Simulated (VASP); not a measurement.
# Mn (Fd-3m) in VASP: further runs

Mn is run at these levels: r2SCAN; tasks: single point.

All numbers are computed with VASP 6.6.1; they aren't measurements. Logs are shortened: lines on timing, memory, paths and dates and some standing lists are left out, and cuts for length are marked.

## (1) The cell of the first run

The structure is cubic, space group Fd-3m (No. 227). Conventional cell: a = 5.083 Å, b = 5.083 Å, c = 5.083 Å, α = 90.00°, β = 90.00°, γ = 90.00°. Within 2.9 Å of Mn (site symmetry -43m) lie 4 Mn at 2.20 Å.

This isn't the form of Mn at room conditions, which is a 58-atom cubic cell.

## (2) Single point, r2SCAN, collinear spin, antiferromagnetic start (16.42 Å³/atom)

File POSCAR:

```
Mn
1.0
    0.0000000000      2.5416116962      2.5416116962
    2.5416116962      0.0000000000      2.5416116962
    2.5416116962      2.5416116962      0.0000000000
Mn
2
Direct
    0.1250000000      0.1250000000      0.1250000000
    0.8750000000      0.8750000000      0.8750000000
```

File INCAR.step1:

```
SYSTEM = Mn
ALGO = Normal
EDIFF = 1E-4
ENCUT = 520
GGA = PE
ISMEAR = -1
ISPIN = 2
LASPH = .True.
LCHARG = .False.
LMAXMIX = 4
LREAL = .False.
LWAVE = .True.
MAGMOM = -2.264 2.264
NBANDS = 24
NELM = 150
PREC = Accurate
SIGMA = 0.05
```

File INCAR.step2:

```
SYSTEM = Mn
ALGO = Normal
EDIFF = 1E-6
ENCUT = 520
ISIF = 2
ISMEAR = -1
ISPIN = 2
ISTART = 1
LASPH = .True.
LCHARG = .False.
LMAXMIX = 4
LMIXTAU = .True.
LORBIT = 11
LREAL = .False.
LWAVE = .False.
MAGMOM = -2.264 2.264
METAGGA = R2SCAN
NBANDS = 24
NELM = 150
PREC = Accurate
SIGMA = 0.05
```

File KPOINTS:

```
k-points
0
Gamma
  13 13 13
  0 0 0
```

Potentials or basis: VASP PAW PBE potentials, release 64 (Mn_pv).

Launch:

```sh
$ cat potpaw_PBE.64/Mn_pv/POTCAR > POTCAR
$ cp INCAR.step1 INCAR
$ mpirun -np 1 vasp_std > vasp.out
$ cp INCAR.step2 INCAR
$ mpirun -np 1 vasp_std > vasp.out
```

OUTCAR:

```text
SYSTEM = Mn
   EDIFF = 1E-6
   ENCUT = 520
   ISIF = 2
   ISMEAR = -1
   ISPIN = 2
   ISTART = 1
   LASPH = .True.
   LORBIT = 11
   LREAL = .False.
   METAGGA = R2SCAN
   NELM = 150
   PREC = Accurate

 ion  position               nearest neighbor table
   1  0.125  0.125  0.125-   2 2.20   2 2.20   2 2.20   2 2.20
   2  0.875  0.875  0.875-   1 2.20   1 2.20   1 2.20   1 2.20

  LATTYP: Found a face centered cubic cell.
 ALAT       =     5.0832233924

  Lattice vectors:

 A1 = (   0.0000000000,   2.5416116962,   2.5416116962)
 A2 = (   2.5416116962,   0.0000000000,   2.5416116962)
 A3 = (   2.5416116962,   2.5416116962,   0.0000000000)

Analysis of symmetry for initial positions (statically):
=====================================================================
 Subroutine PRICEL returns:
 Original cell was already a primitive cell.

 Routine SETGRP: Setting up the symmetry group for a
 face centered cubic supercell.

 Subroutine GETGRP returns: Found 48 space group operations
 (whereof 12 operations were pure point group operations)
 out of a pool of 48 trial point group operations.

The static configuration has the point symmetry D_3d.
 The point group associated with its full space group is O_h .

Analysis of symmetry for dynamics (positions and initial velocities):
=====================================================================
 Subroutine PRICEL returns:
 Original cell was already a primitive cell.

 Routine SETGRP: Setting up the symmetry group for a
 face centered cubic supercell.

 Subroutine GETGRP returns: Found 48 space group operations
 (whereof 12 operations were pure point group operations)
 out of a pool of 48 trial point group operations.

The dynamic configuration has the point symmetry D_3d.
 The point group associated with its full space group is O_h .

Analysis of structural, dynamic, and magnetic symmetry:
=====================================================================
 Subroutine PRICEL returns:
 Original cell was already a primitive cell.

 Routine SETGRP: Setting up the symmetry group for a
 face centered cubic supercell.

 Subroutine GETGRP returns: Found 48 space group operations
 (whereof 12 operations were pure point group operations)
 out of a pool of 48 trial point group operations.

The overall configuration has the point symmetry D_3d.
 The point group associated with its full space group is O_h .

 Subroutine INISYM returns: Found 48 space group operations
 (whereof 12 operations are pure point group operations),
[... 117 lines left out ...]
  volume/ion in A,a.u.               =      16.42       110.80
  Fermi-wavevector in a.u.,A,eV,Ry     =   1.514538  2.862061 31.209375  2.293824
  Thomas-Fermi vector in A             =   2.624182
   LORBIT       =     11    0 simple, 1 ext, 2 COOP (PROOUT), +10 PAW based schemes
   METAGGA = R2SCAN    functional components
   LHFCALC =     F    Hartree Fock is set to
   AEXX    =    0.0000 exact exchange contribution
   IVDW    =     0    specifies the selected vdW correction
   LEPSILON=     F    determine dielectric tensor
   LRPA    =     F    only Hartree local field effects (RPA)
 spin polarized calculation
  energy-cutoff  :      520.00
  volume of cell :       32.84
 maximum number of plane-waves:       905
   NGX = 13   NGY = 13   NGZ = 13

 number of electron      26.0000027 magnetization       0.0000000

 number of electron      26.0000027 magnetization      -0.0000000

 Free energy of the ion-electron system (eV)
  ---------------------------------------------------
  ext. energy  EPLUGINS =         0.00000000
  ---------------------------------------------------
  free energy    TOTEN  =       -26.84665690 eV

  energy without entropy =      -26.84286508  energy(sigma->0) =      -26.84476099

 E-fermi :   6.4178     XC(G=0): -12.2041

 val. band max:        6.3362937166   @ k =  -0.0769   0.0769   0.0000
 cond. band min:       6.4196360701   @ k =   0.0769   0.0769   0.0000
 fundamental gap:      0.0833423535
 Fermi energy:         6.4177940080

 spin component 1

 k-point     1 :       0.0000    0.0000    0.0000
  band No.  band energies     occupation
      1     -45.8749      1.00000
      2     -45.8749      1.00000
      3     -45.8748      1.00000
      4     -41.7911      1.00000
      5     -41.7911      1.00000
      6     -41.7910      1.00000
[... 637 lines left out ...]
     23      22.1911      0.00000
     24      23.3814      0.00000

 [... further k-points ...]

 spin component 2

 k-point     1 :       0.0000    0.0000    0.0000
  band No.  band energies     occupation
      1     -45.8749      1.00000
      2     -45.8749      1.00000
      3     -45.8748      1.00000
      4     -41.7911      1.00000
      5     -41.7911      1.00000
      6     -41.7910      1.00000
[... 637 lines left out ...]
     23      22.1911      0.00000
     24      23.3814      0.00000

 [... further k-points ...]

------------------------ aborting loop because EDIFF is reached ----------------------------------------

  FORCE on cell =-STRESS in cart. coord.  units (eV):
  Direction    XX          YY          ZZ          XY          YZ          ZX
  --------------------------------------------------------------------------------------
  -------------------------------------------------------------------------------------
  Total        2.5483755      2.5483755      2.5483755     -0.0000000     -0.0000000      0.0000000
  in kB      124.3415892    124.3415892    124.3415892     -0.0000000     -0.0000000      0.0000000
  external PRESSURE =     124.3415892 kB  Pullay stress =       0.0000000 kB

 VOLUME and BASIS-vectors are now :
 -----------------------------------------------------------------------------
  energy-cutoff  :      520.00
  volume of cell :       32.84
      direct lattice vectors                 reciprocal lattice vectors
     0.000000000  2.541611696  2.541611696    -0.196725566  0.196725566  0.196725566
     2.541611696  0.000000000  2.541611696     0.196725566 -0.196725566  0.196725566
     2.541611696  2.541611696  0.000000000     0.196725566  0.196725566 -0.196725566

 POSITION                                       TOTAL-FORCE (eV/Angst)
 -----------------------------------------------------------------------------------
      0.63540      0.63540      0.63540         0.000000      0.000000      0.000000
      4.44782      4.44782      4.44782        -0.000000     -0.000000     -0.000000
 -----------------------------------------------------------------------------------
    total drift:                                0.000000      0.000000     -0.000000

  FREE ENERGIE OF THE ION-ELECTRON SYSTEM (eV)
  ---------------------------------------------------
  free  energy   TOTEN  =       -26.8466569037 eV

  energy  without entropy=      -26.8428650848  energy(sigma->0) =      -26.84476099

 total charge

# of ion       s       p       d       tot
------------------------------------------
    1        0.520   6.265   5.142  11.926
    2        0.520   6.265   5.142  11.926
--------------------------------------------------
tot          1.039  12.530  10.283  23.853

 magnetization (x)

# of ion       s       p       d       tot
------------------------------------------
    1       -0.090   0.008  -2.885  -2.967
    2        0.090  -0.008   2.885   2.967
--------------------------------------------------
tot         -0.000   0.000  -0.000  -0.000
```

Run time: 8.1 min. Hardware: 1 thread of Intel Xeon Platinum 8259CL at 2.50GHz (Skylake/Cascade Lake), shared host; peak memory 0.24 GiB.

Results:

```yaml
Free_energy: -26.8467 eV
Pressure: 12.4 GPa
Band_gap_on_the_k_mesh: zero (filled and empty bands touch)
Net_moment: 0.00 μB per cell
Site_moments: Mn -2.97, +2.97 μB
Valence_electrons_inside_the_program's_atomic_spheres: Mn 11.93
```

Caveat: the cell stands under pressure; the antiferromagnetic order is the one typed at the start, and another may lie lower; the PAW data sets were made with another functional, which shifts forces and pressure a little.

## (3) Single point, r2SCAN, collinear spin, antiferromagnetic start

This run uses another cell than the first one, of 21.19 Å³/atom.

File POSCAR:

```
Mn
1.0
    0.0000000000      2.7672963881      2.7672963881
    2.7672963881      0.0000000000      2.7672963881
    2.7672963881      2.7672963881      0.0000000000
Mn
2
Direct
    0.1250000000      0.1250000000      0.1250000000
    0.8750000000      0.8750000000      0.8750000000
```

File INCAR.step1:

```
PREC     = Accurate       # precision mode
ENCUT    = 520            # plane-wave cutoff, eV
ISMEAR   = -1             # smearing method
SIGMA    = 0.05           # smearing width, eV
LREAL    = False          # projectors in reciprocal space
LASPH    = True           # aspherical terms in the spheres
NELM     = 150            # most SCF steps
ISPIN    = 2              # spin polarisation
MAGMOM   = 3.545 -3.545   # initial moments
LMAXMIX  = 4              # l up to which the mixer works
NBANDS   = 24             # bands
GGA      = PE             # functional
ALGO     = Normal         # electronic algorithm
EDIFF    = 1E-4           # SCF threshold, eV
LWAVE    = True           # write WAVECAR
LCHARG   = False          # write CHGCAR
```

File INCAR.step2:

```
PREC     = Accurate       # precision mode
ENCUT    = 520            # plane-wave cutoff, eV
EDIFF    = 1E-7           # SCF threshold, eV
ISMEAR   = -1             # smearing method
SIGMA    = 0.05           # smearing width, eV
LREAL    = False          # projectors in reciprocal space
LASPH    = True           # aspherical terms in the spheres
NELM     = 150            # most SCF steps
ALGO     = Normal         # electronic algorithm
ISIF     = 2              # what is computed and relaxed
LWAVE    = False          # write WAVECAR
LCHARG   = True           # write CHGCAR
ISPIN    = 2              # spin polarisation
MAGMOM   = 3.545 -3.545   # initial moments
LORBIT   = 11             # projections on sites
LMAXMIX  = 4              # l up to which the mixer works
METAGGA  = R2SCAN         # meta-GGA
LMIXTAU  = True         
LELF     = True           # ELF
LVHAR    = True         
NBANDS   = 24             # bands
ISTART   = 1
```

File KPOINTS:

```
regular mesh
0
Gamma
  16 16 16
```

Potentials or basis: VASP PAW PBE potentials, release 64 (Mn_pv).

Launch:

```sh
$ cat potpaw_PBE.64/Mn_pv/POTCAR > POTCAR
$ cp INCAR.step1 INCAR
$ mpirun -np 1 vasp_std > vasp.out
$ cp INCAR.step2 INCAR
$ mpirun -np 1 vasp_std > vasp.out
```

OUTCAR:

```text
PREC = Accurate
   ENCUT = 520
   EDIFF = 1E-7
   ISMEAR = -1
   LREAL = False
   LASPH = True
   NELM = 150
   ISIF = 2
   ISPIN = 2
   LORBIT = 11
   METAGGA = R2SCAN
   ISTART = 1

 ion  position               nearest neighbor table
   1  0.125  0.125  0.125-   2 2.40   2 2.40   2 2.40   2 2.40
   2  0.875  0.875  0.875-   1 2.40   1 2.40   1 2.40   1 2.40

  LATTYP: Found a face centered cubic cell.
 ALAT       =     5.5345927762

  Lattice vectors:

[... 1516 lines left out ...]
  external PRESSURE =       1.9003380 kB  Pullay stress =       0.0000000 kB

 VOLUME and BASIS-vectors are now :
 -----------------------------------------------------------------------------
  energy-cutoff  :      520.00
  volume of cell :       42.38
      direct lattice vectors                 reciprocal lattice vectors
     0.000000000  2.767296388  2.767296388    -0.180681767  0.180681767  0.180681767
     2.767296388  0.000000000  2.767296388     0.180681767 -0.180681767  0.180681767
     2.767296388  2.767296388  0.000000000     0.180681767  0.180681767 -0.180681767

 POSITION                                       TOTAL-FORCE (eV/Angst)
 -----------------------------------------------------------------------------------
      0.69182      0.69182      0.69182        -0.000000     -0.000000     -0.000000
      4.84277      4.84277      4.84277         0.000000      0.000000      0.000000
 -----------------------------------------------------------------------------------
    total drift:                               -0.000000      0.000000      0.000000

  FREE ENERGIE OF THE ION-ELECTRON SYSTEM (eV)
  ---------------------------------------------------
  free  energy   TOTEN  =       -27.1473588675 eV

  energy  without entropy=      -27.1374321187  energy(sigma->0) =      -27.14239549

 total charge

# of ion       s       p       d       tot
------------------------------------------
    1        0.470   6.195   4.941  11.606
    2        0.470   6.195   4.941  11.606
--------------------------------------------------
tot          0.941  12.390   9.882  23.212

 magnetization (x)

# of ion       s       p       d       tot
------------------------------------------
    1        0.114   0.012   3.584   3.710
    2       -0.114  -0.012  -3.584  -3.710
--------------------------------------------------
tot         -0.000   0.000   0.000  -0.000
```

OUTCAR.step1:

```text
PREC = Accurate
   ENCUT = 520
   ISMEAR = -1
   LREAL = False
   LASPH = True
[... 1543 lines left out ...]
      0.69182      0.69182      0.69182        -0.000000      0.000000      0.000000
      4.84277      4.84277      4.84277         0.000000     -0.000000     -0.000000
 -----------------------------------------------------------------------------------
    total drift:                               -0.000000      0.000000      0.000000

  FREE ENERGIE OF THE ION-ELECTRON SYSTEM (eV)
  ---------------------------------------------------
  free  energy   TOTEN  =       -15.2108076821 eV

  energy  without entropy=      -15.2027164933  energy(sigma->0) =      -15.20676209
```

Run time: 37 min. Hardware: 1 thread of Intel Xeon 8259CL, shared host; peak memory 0.34 GiB.

Results:

| Quantity | Value |
| --- | --- |
| Free energy | -27.1474 eV |
| Pressure | 0.2 GPa |
| Band gap on the k mesh | zero (filled and empty bands overlap) |
| Net moment | 0.00 μB per cell |
| Site moments | Mn +3.71, -3.71 μB |
| Valence electrons inside the program's atomic spheres | Mn 11.61 |

Levels at points of the mesh, in eV from the Fermi level:
Spin up:
```tsv
k point	band 9	band 10	band 11	band 12	band 13	band 14	band 15	band 16	band 17	band 18
(0.00, 0.00, 0.00)	-3.90	-3.90	-3.83	-3.83	0.29	0.29	0.29	1.72	1.72	10.35
(0.50, 0.00, 0.00)	-3.91	-3.68	-3.68	-2.88	-2.14	0.61	0.61	1.62	1.62	2.02
(0.50, 0.50, 0.00)	-3.67	-3.67	-3.42	-1.92	-1.91	1.28	1.40	1.47	1.47	2.67
```
Spin down:
```
           k point  band 9  band 10  band 11  band 12  band 13  band 14  band 15  band 16  band 17  band 18
(0.00, 0.00, 0.00)   -3.90    -3.90    -3.83    -3.83     0.29     0.29     0.29     1.72     1.72    10.35
(0.50, 0.00, 0.00)   -3.91    -3.68    -3.68    -2.88    -2.14     0.61     0.61     1.62     1.62     2.02
(0.50, 0.50, 0.00)   -3.67    -3.67    -3.42    -1.92    -1.91     1.28     1.40     1.47     1.47     2.67
```

Caveat: the antiferromagnetic order is the one typed at the start, and another may lie lower; the PAW data sets were made with another functional, which shifts forces and pressure a little.

## (4) Single point, r2SCAN (14.08 Å³/atom)

This run uses another cell than the first one, of 14.08 Å³/atom.

File POSCAR:

```
Mn
1.0
    0.0000000000      2.4144455749      2.4144455749
    2.4144455749      0.0000000000      2.4144455749
    2.4144455749      2.4144455749      0.0000000000
Mn
2
Direct
    0.1250000000      0.1250000000      0.1250000000
    0.8750000000      0.8750000000      0.8750000000
```

File INCAR.step1:

```
PREC     = Accurate       # precision mode
ENCUT    = 750            # plane-wave cutoff, eV
ISMEAR   = -1             # smearing method
SIGMA    = 0.1            # smearing width, eV
LREAL    = False          # projectors in reciprocal space
LASPH    = True           # aspherical terms in the spheres
NELM     = 120            # most SCF steps
NBANDS   = 22             # bands
GGA      = PE             # functional
ALGO     = Normal         # electronic algorithm
EDIFF    = 1E-5           # SCF threshold, eV
LWAVE    = True           # write WAVECAR
LCHARG   = False          # write CHGCAR
GGA_COMPAT= False
```

File INCAR.step2:

```
PREC     = Accurate       # precision mode
ENCUT    = 750            # plane-wave cutoff, eV
EDIFF    = 1E-6           # SCF threshold, eV
ISMEAR   = -1             # smearing method
SIGMA    = 0.1            # smearing width, eV
LREAL    = False          # projectors in reciprocal space
LASPH    = True           # aspherical terms in the spheres
NELM     = 120            # most SCF steps
ALGO     = Normal         # electronic algorithm
ISIF     = 2              # what is computed and relaxed
LWAVE    = False          # write WAVECAR
LCHARG   = False          # write CHGCAR
METAGGA  = R2SCAN         # meta-GGA
LMIXTAU  = True         
NBANDS   = 22             # bands
ISTART   = 1            
GGA_COMPAT= False
```

File KPOINTS:

```
Automatic mesh
0
Gamma
  13 13 13
```

Potentials or basis: VASP PAW PBE potentials, release 64 (Mn_sv).

Launch:

```sh
$ cat potpaw_PBE.64/Mn_sv/POTCAR > POTCAR
$ cp INCAR.step1 INCAR
$ mpirun -np 1 vasp_std > vasp.out
$ cp INCAR.step2 INCAR
$ mpirun -np 1 vasp_std > vasp.out
```

It took 9.8 min on 1 thread of AMD EPYC, shared host; peak memory 0.18 GiB.

It converged, with:

* Free energy: -25.9354 eV
* Pressure: 6.9 GPa
* Band gap on the k mesh: zero (bands 15 and 16 overlap by 0.63 eV)

Levels at points of the mesh, in eV from the Fermi level:
```
           k point  band 12  band 13  band 14  band 15  band 16  band 17  band 18  band 19
(0.00, 0.00, 0.00)    -2.05    -2.05    -2.05     0.49     0.49     0.49     2.68     2.68
```

Caveat: atoms lie so close that the PAW spheres overlap strongly, which falsifies energies and pressures; the cell stands under pressure; the PAW data sets were made with another functional, which shifts forces and pressure a little; the run has no spin polarisation. Spin polarisation is off, so any magnetic state and its effect on volume and gap are missing.

## (5) Overview

```csv
potentials or basis,spin,cell,k mesh,cutoff (eV),smearing,gap on the mesh (eV),pressure (GPa),moment (μB)
"VASP PAW PBE potentials, release 64 (Mn_pv)","collinear, antiferromagnetic start","a = 3.594 Å, angles 60.0°, 2 atoms",13 × 13 × 13,520,fermi-dirac 0.05 eV,none,12.4,0.00
"VASP PAW PBE potentials, release 64 (Mn_pv)","collinear, antiferromagnetic start","a = 3.914 Å, angles 60.0°, 2 atoms",16 × 16 × 16,520,fermi-dirac 0.05 eV,none,0.2,0.00
"VASP PAW PBE potentials, release 64 (Mn_sv)",off,"a = 3.415 Å, angles 60.0°, 2 atoms",13 × 13 × 13,750,fermi-dirac 0.1 eV,none,6.9,-
```

Alike in all rows: task single point; level r2SCAN.

Caveats: the PAW data sets were made with another functional, which shifts forces and pressure a little; the cell stands under pressure (at least some runs); the antiferromagnetic order is the one typed at the start, and another may lie lower (at least some runs); atoms lie so close that the PAW spheres overlap strongly, which falsifies energies and pressures (at least some runs).

Absolute energies hang on the potentials; compare differences alone.

The gap in the log of VASP goes by the Fermi energy; the results here count the filled bands.